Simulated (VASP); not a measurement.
# Hg2Ir (Fd-3m) in VASP: further runs

Hg2Ir is run at these levels: PBE; tasks: single point, relaxation of cell and atoms.

All numbers are computed with VASP 6.6.1; they aren't measurements. Logs are shortened: lines on timing, memory, paths and dates and some standing lists are left out, and cuts for length are marked.

### Step 1. The cell of the first run

The structure is cubic, space group Fd-3m (No. 227). The conventional cell has a = 7.800 Å, b = 7.800 Å, c = 7.800 Å, α = 90.00°, β = 90.00°, γ = 90.00°. Hg (site symmetry -3m) has 6 Hg at 2.76 Å and 6 Ir at 3.23 Å within 3.6 Å. Within 4.3 Å of Ir (site symmetry -43m) lie 12 Hg at 3.23 Å and 4 Ir at 3.38 Å.

### Step 2. Single point, PBE

Input file INCAR:

```
SYSTEM = Hg2Ir
ALGO = Fast
EDIFF = 1E-7
ENCUT = 520
GGA = PE
ISIF = 2
ISMEAR = 0
LASPH = .TRUE.
LCHARG = .TRUE.
LELF = .TRUE.
LREAL = .FALSE.
LVHAR = .TRUE.
LWAVE = .FALSE.
NBANDS = 42
NELM = 100
PREC = Accurate
SIGMA = 0.1
```

Input file KPOINTS:

```
k-points
0
G
  8 8 8
  0 0 0
```

Input file POSCAR:

```
Hg2Ir
1.0
    0.0000000000      3.9001961980      3.9001961980
    3.9001961980      0.0000000000      3.9001961980
    3.9001961980      3.9001961980      0.0000000000
Hg Ir
4 2
Direct
    0.1250000000      0.1250000000      0.1250000000
    0.6250000000      0.1250000000      0.1250000000
    0.1250000000      0.1250000000      0.6250000000
    0.1250000000      0.6250000000      0.1250000000
    0.5000000000      0.5000000000      0.5000000000
    0.7500000000      0.7500000000      0.7500000000
```

Potentials or basis: VASP PAW PBE potentials, release 64 (Hg, Ir).

Launch:

```
$ cat potpaw_PBE.64/Hg/POTCAR potpaw_PBE.64/Ir/POTCAR > POTCAR
$ mpirun -np 1 vasp_std > vasp.out
```

OUTCAR:

```text
SYSTEM = Hg2Ir
   EDIFF = 1E-7
   ENCUT = 520
   GGA = PE
   ISIF = 2
   ISMEAR = 0
   LASPH = .TRUE.
   LREAL = .FALSE.
   NELM = 100
   PREC = Accurate

 ion  position               nearest neighbor table
   1  0.125  0.125  0.125-   2 2.76   3 2.76   4 2.76   3 2.76   4 2.76   2 2.76   6 3.23   5 3.23
                             6 3.23   5 3.23   6 3.23   5 3.23
   2  0.625  0.125  0.125-   1 2.76   3 2.76   4 2.76   1 2.76   3 2.76   4 2.76   5 3.23   6 3.23
                             5 3.23   5 3.23   6 3.23   6 3.23
   3  0.125  0.125  0.625-   1 2.76   1 2.76   2 2.76   4 2.76   4 2.76   2 2.76   6 3.23   5 3.23
                             6 3.23   5 3.23   6 3.23   5 3.23
   4  0.125  0.625  0.125-   1 2.76   3 2.76   1 2.76   2 2.76   3 2.76   2 2.76   5 3.23   6 3.23
                             5 3.23   6 3.23   6 3.23   5 3.23
   5  0.500  0.500  0.500-   1 3.23   3 3.23   4 3.23   1 3.23   2 3.23   3 3.23   1 3.23   2 3.23
                             4 3.23   2 3.23   3 3.23   4 3.23   6 3.38   6 3.38   6 3.38   6 3.38
   6  0.750  0.750  0.750-   2 3.23   3 3.23   4 3.23   1 3.23   2 3.23   4 3.23   1 3.23   2 3.23
                             3 3.23   1 3.23   3 3.23   4 3.23   5 3.38   5 3.38   5 3.38   5 3.38

  LATTYP: Found a face centered cubic cell.
 ALAT       =     7.8003923960

  Lattice vectors:

 A1 = (   0.0000000000,   3.9001961980,   3.9001961980)
 A2 = (   3.9001961980,   0.0000000000,   3.9001961980)
 A3 = (   3.9001961980,   3.9001961980,   0.0000000000)

Analysis of symmetry for initial positions (statically):
=====================================================================
 Subroutine PRICEL returns:
 Original cell was already a primitive cell.

 Routine SETGRP: Setting up the symmetry group for a
 face centered cubic supercell.

 Subroutine GETGRP returns: Found 48 space group operations
 (whereof 24 operations were pure point group operations)
 out of a pool of 48 trial point group operations.

The static configuration has the point symmetry T_d .
 The point group associated with its full space group is O_h .

Analysis of symmetry for dynamics (positions and initial velocities):
=====================================================================
 Subroutine PRICEL returns:
 Original cell was already a primitive cell.

 Routine SETGRP: Setting up the symmetry group for a
 face centered cubic supercell.

 Subroutine GETGRP returns: Found 48 space group operations
 (whereof 24 operations were pure point group operations)
 out of a pool of 48 trial point group operations.

The dynamic configuration has the point symmetry T_d .
 The point group associated with its full space group is O_h .

 Subroutine INISYM returns: Found 48 space group operations
 (whereof 24 operations are pure point group operations),
 and found     1 'primitive' translations

----------------------------------------------------------------------------------------

                                     Primitive cell

  volume of cell :     118.6559

  direct lattice vectors                    reciprocal lattice vectors
     0.000000000  3.900196198  3.900196198    -0.128198679  0.128198679  0.128198679
     3.900196198  0.000000000  3.900196198     0.128198679 -0.128198679  0.128198679
     3.900196198  3.900196198  0.000000000     0.128198679  0.128198679 -0.128198679

  length of vectors
     5.515710359  5.515710359  5.515710359     0.222046625  0.222046625  0.222046625

  position of ions in fractional coordinates (direct lattice)
     0.125000000  0.125000000  0.125000000
     0.625000000  0.125000000  0.125000000
     0.125000000  0.125000000  0.625000000
     0.125000000  0.625000000  0.125000000
     0.500000000  0.500000000  0.500000000
     0.750000000  0.750000000  0.750000000

  ion indices of the primitive-cell ions
   primitive index   ion index
                 1           1
                 2           2
                 3           3
                 4           4
                 5           5
                 6           6

----------------------------------------------------------------------------------------

 KPOINTS: k-points

Automatic generation of k-mesh.
 Grid dimensions read from file:
 generate k-points for:    8    8    8

 Generating k-lattice:

  Cartesian coordinates                     Fractional coordinates (reciprocal lattice)
    -0.016024835  0.016024835  0.016024835     0.125000000  0.000000000  0.000000000
     0.016024835 -0.016024835  0.016024835     0.000000000  0.125000000  0.000000000
     0.016024835  0.016024835 -0.016024835     0.000000000  0.000000000  0.125000000

  Length of vectors
     0.027755828  0.027755828  0.027755828

  Shift w.r.t. Gamma in fractional coordinates (k-lattice)
     0.000000000  0.000000000  0.000000000

 Subroutine IBZKPT returns following result:
 ===========================================

 Found     29 irreducible k-points:

 Following reciprocal coordinates:
            Coordinates               Weight
  0.000000  0.000000  0.000000      1.000000
  0.125000  0.000000  0.000000      8.000000
  0.250000  0.000000  0.000000      8.000000
  0.375000  0.000000  0.000000      8.000000
  0.500000  0.000000  0.000000      4.000000
  0.125000  0.125000  0.000000      6.000000
[... 16 lines left out ...]
  0.500000  0.250000  0.125000     48.000000
 -0.375000  0.250000  0.125000     24.000000
 [... further k-points ...]
   k-points           NKPTS =     29   k-points in BZ     NKDIM =     29   number of bands    NBANDS=     42
   number of dos      NEDOS =    301   number of ions     NIONS =      6
   total plane-waves  NPLWV =  74088
   dimension x,y,z NGX =    42 NGY =   42 NGZ =   42
   dimension x,y,z NGXF=    84 NGYF=   84 NGZF=   84
   ions per type =               4   2
   NGX,Y,Z   is equivalent  to a cutoff of  12.66, 12.66, 12.66 a.u.
   NGXF,Y,Z  is equivalent  to a cutoff of  25.32, 25.32, 25.32 a.u.
 SYSTEM =  Hg2Ir
   PREC   = accura    normal or accurate (medium, high low for compatibility)
   ISTART =      0    job   : 0-new  1-cont  2-samecut
   ICHARG =      2    charge: 1-file 2-atom 10-const
   ISPIN  =      1    spin polarized calculation?
   LNONCOLLINEAR =      F non collinear calculations
   LSORBIT =      F    spin-orbit coupling
   LASPH  =      T    aspherical Exc in radial PAW
   ENCUT  =  520.0 eV  38.22 Ry    6.18 a.u.  10.26 10.26 10.26*2*pi/ulx,y,z
   NELM   =    100;   NELMIN=  2; NELMDL= -5     # of ELM steps
   EDIFF  = 0.1E-06   stopping-criterion for ELM
   LREAL  =      F    real-space projection
   EDIFFG = 0.1E-05   stopping-criterion for IOM
   NSW    =      0    number of steps for IOM
   IBRION =     -1    ionic relax: 0-MD 1-quasi-New 2-CG
   NFREE  =      0    steps in history (QN), initial steepest desc. (CG)
   ISIF   =      2    stress and relaxation
   ISYM   =      2    0-nonsym 1-usesym 2-fastsym
   POTIM  = 0.5000    time-step for ionic-motion
   TEBEG  =    0.0;   TEEND  =   0.0 temperature during run
   PSTRESS=    0.0 pullay stress
   NELECT =      66.0000    total number of electrons
   NUPDOWN=      -1.0000    fix difference up-down
   EMIN   =  10.00;   EMAX   =-10.00  energy-range for DOS
   EFERMI =   0.00;   METHOD = LEGACY
   ISMEAR =     0;   SIGMA  =   0.10  broadening in eV -4-tet -1-fermi 0-gaus
   EFERMI_NEDOS =   21; number of points for ismear=-14 and -15
   IALGO  =     68    algorithm
   IMIX   =      4    mixing-type and parameters
     AMIX     =   0.40;   BMIX     =  1.00
     AMIX_MAG =   1.60;   BMIX_MAG =  1.00
  volume/ion in A,a.u.               =      19.78       133.45
  Fermi-wavevector in a.u.,A,eV,Ry     =   1.346355  2.544243 24.662909  1.812673
  Thomas-Fermi vector in A             =   2.474194
   LORBIT       =      0    0 simple, 1 ext, 2 COOP (PROOUT), +10 PAW based schemes
   GGA     = PE    functional components
   LHFCALC =     F    Hartree Fock is set to
   AEXX    =    0.0000 exact exchange contribution
   IVDW    =     0    specifies the selected vdW correction
   LEPSILON=     F    determine dielectric tensor
   LRPA    =     F    only Hartree local field effects (RPA)
 non-spin polarized calculation
 RMM-DIIS sequential band-by-band and
 Gauss-broadening in eV      SIGMA  =   0.10
  energy-cutoff  :      520.00
  volume of cell :      118.66
 maximum number of plane-waves:      3250
 NGX is ok and might be reduce to    42

 number of electron      66.0000012 magnetization

 Free energy of the ion-electron system (eV)
  ---------------------------------------------------
  ext. energy  EPLUGINS =         0.00000000
  ---------------------------------------------------
  free energy    TOTEN  =       -11.85692002 eV

  energy without entropy =      -11.82761369  energy(sigma->0) =      -11.84226685

 E-fermi :   4.5530     XC(G=0): -11.9126

 val. band max:        4.5318301169   @ k =   0.3750   0.2500   0.0000
 cond. band min:       4.5631044587   @ k =   0.5000   0.1250   0.0000
 fundamental gap:      0.0312743418
 Fermi energy:         4.5529541979

 k-point     1 :       0.0000    0.0000    0.0000
  band No.  band energies     occupation
      1      -6.8934      2.00000
      2      -4.9052      2.00000
      3      -4.9052      2.00000
      4      -4.9052      2.00000
      5      -4.4505      2.00000
      6      -4.2571      2.00000
[... 34 lines left out ...]
     41      10.0538      0.00000
     42      10.2305      0.00000

 k-point     2 :       0.1250    0.0000    0.0000
  band No.  band energies     occupation
      1      -6.7854      2.00000
      2      -4.8755      2.00000
      3      -4.8382      2.00000
      4      -4.8382      2.00000
      5      -4.3458      2.00000
      6      -4.2158      2.00000
[... 34 lines left out ...]
     41       9.0919      0.00000
     42       9.0919      0.00000

 k-point     3 :       0.2500    0.0000    0.0000
  band No.  band energies     occupation
      1      -6.5001      2.00000
      2      -4.7744      2.00000
      3      -4.6799      2.00000
      4      -4.6799      2.00000
      5      -4.0687      2.00000
      6      -4.0687      2.00000
[... 897 lines left out ...]
      4      -4.2677      2.00000
      5      -3.9238      2.00000
      6      -3.6465      2.00000
[... 34 lines left out ...]
     41      11.0342      0.00000
     42      11.5897      0.00000

 k-point    24 :      -0.3750    0.2500    0.1250
  band No.  band energies     occupation
      1      -5.7176      2.00000
      2      -4.4943      2.00000
      3      -4.2884      2.00000
      4      -4.2130      2.00000
      5      -3.9972      2.00000
      6      -3.6518      2.00000
[... 34 lines left out ...]
     41      11.2553      0.00000
     42      11.5717      0.00000

 [... further k-points ...]
[... 5 lines left out ...]
  --------------------------------------------------------------------------------------
  -------------------------------------------------------------------------------------
  Total        0.7582238      0.7582238      0.7582238     -0.0000000     -0.0000000     -0.0000000
  in kB       10.2380823     10.2380823     10.2380823     -0.0000000     -0.0000000     -0.0000000
  external PRESSURE =      10.2380823 kB  Pullay stress =       0.0000000 kB

 VOLUME and BASIS-vectors are now :
 -----------------------------------------------------------------------------
  energy-cutoff  :      520.00
  volume of cell :      118.66
      direct lattice vectors                 reciprocal lattice vectors
     0.000000000  3.900196198  3.900196198    -0.128198679  0.128198679  0.128198679
     3.900196198  0.000000000  3.900196198     0.128198679 -0.128198679  0.128198679
     3.900196198  3.900196198  0.000000000     0.128198679  0.128198679 -0.128198679

 POSITION                                       TOTAL-FORCE (eV/Angst)
 -----------------------------------------------------------------------------------
      0.97505      0.97505      0.97505         0.000000      0.000000      0.000000
      0.97505      2.92515      2.92515         0.000000      0.000000      0.000000
      2.92515      2.92515      0.97505         0.000000      0.000000      0.000000
      2.92515      0.97505      2.92515         0.000000      0.000000      0.000000
      3.90020      3.90020      3.90020        -0.000000     -0.000000     -0.000000
      5.85029      5.85029      5.85029         0.000000      0.000000      0.000000
 -----------------------------------------------------------------------------------
    total drift:                                0.000000     -0.000000      0.000000

  FREE ENERGIE OF THE ION-ELECTRON SYSTEM (eV)
  ---------------------------------------------------
  free  energy   TOTEN  =       -11.8569200207 eV

  energy  without entropy=      -11.8276136858  energy(sigma->0) =      -11.84226685
```

Run time: 3.4 min. Hardware: 1 thread of Intel Xeon 8481C, shared host; peak memory 0.32 GiB.

What came out:

```
Free energy            : -11.8569 eV
Pressure               : 1.0 GPa
Band gap on the k mesh : zero (bands 33 and 34 overlap by 1.75 eV)
```

Caveat: spin-orbit coupling is left out, which moves the levels of the heavy elements.

### Step 3. Relaxation of cell and atoms, PBE

Input file INCAR:

```
ALGO     = Fast           # electronic algorithm
EDIFF    = 1E-6           # SCF threshold, eV
EDIFFG   = -0.01          # ionic threshold
ENCUT    = 600            # plane-wave cutoff, eV
GGA      = PE             # functional
IBRION   = 2              # ionic algorithm
ISIF     = 3              # what is computed and relaxed
ISMEAR   = 0              # smearing method
LASPH    = True           # aspherical terms in the spheres
LCHARG   = False          # write CHGCAR
LREAL    = False          # projectors in reciprocal space
LWAVE    = False          # write WAVECAR
NELM     = 80             # most SCF steps
NSW      = 100            # ionic steps
PREC     = Accurate       # precision mode
SIGMA    = 0.1            # smearing width, eV
```

Input file KPOINTS:

```
k-points
0
Gamma
  8 8 8
```

POSCAR is that of step 2.

Potentials or basis: VASP PAW PBE potentials, release 64 (Hg, Ir).

Launch:

```
$ cat potpaw_PBE.64/Hg/POTCAR potpaw_PBE.64/Ir/POTCAR > POTCAR
$ mpirun -np 1 vasp_std > vasp.out
```

It took 8.4 min on 1 thread of Intel Xeon 8481C, shared host; peak memory 0.42 GiB.

It converged, with:

| Quantity | Value |
| --- | --- |
| Free energy | -11.8613 eV |
| Relaxed volume | 19.97 Å³/atom |
| Relaxed cell | a = 5.533 Å, b = 5.533 Å, c = 5.533 Å, α = 60.00°, β = 60.00°, γ = 60.00° |
| Space group after relaxing (to 0.1 Å) | Fd-3m (No. 227) |
| Energy gained by relaxing | 0.6 meV/atom |
| Ionic steps | 3 |
| Pressure after relaxing | 0.0 GPa |
| Band gap on the k mesh | zero (bands 33 and 34 overlap by 1.70 eV) |

The path:
```tsv
step	energy change (eV)	largest force (eV/Å)	pressure (GPa)	volume (Å³)
1	0.0000	0.0000	1.11	118.66
2	0.0004	0.0000	-1.14	121.02
3	-0.0038	0.0000	0.00	119.80
```

Final structure:
```
Hg Ir
1.0
     0.00000    3.91274    3.91274
     3.91274    0.00000    3.91274
     3.91274    3.91274    0.00000
Hg Ir
4 2
Direct
  0.12500 0.12500 0.12500
  0.62500 0.12500 0.12500
  0.12500 0.12500 0.62500
  0.12500 0.62500 0.12500
  0.50000 0.50000 0.50000
  0.75000 0.75000 0.75000
```

Levels at points of the mesh, in eV from the Fermi level:
| k point | band 30 | band 31 | band 32 | band 33 | band 34 | band 35 | band 36 | band 37 |
| --- | --- | --- | --- | --- | --- | --- | --- | --- |
| (0.00, 0.00, 0.00) | -1.72 | -0.28 | -0.28 | 1.22 | 1.80 | 1.80 | 1.80 | 2.16 |
| (0.50, 0.00, 0.00) | -1.32 | -0.31 | -0.31 | -0.17 | 1.15 | 1.15 | 1.68 | 1.68 |
| (0.50, 0.50, 0.00) | -1.07 | -0.48 | -0.48 | -0.36 | -0.36 | 0.63 | 0.63 | 5.44 |

Caveat: spin-orbit coupling is left out, which moves the levels of the heavy elements.

The gap in the log of VASP goes by the Fermi energy; the results here count the filled bands.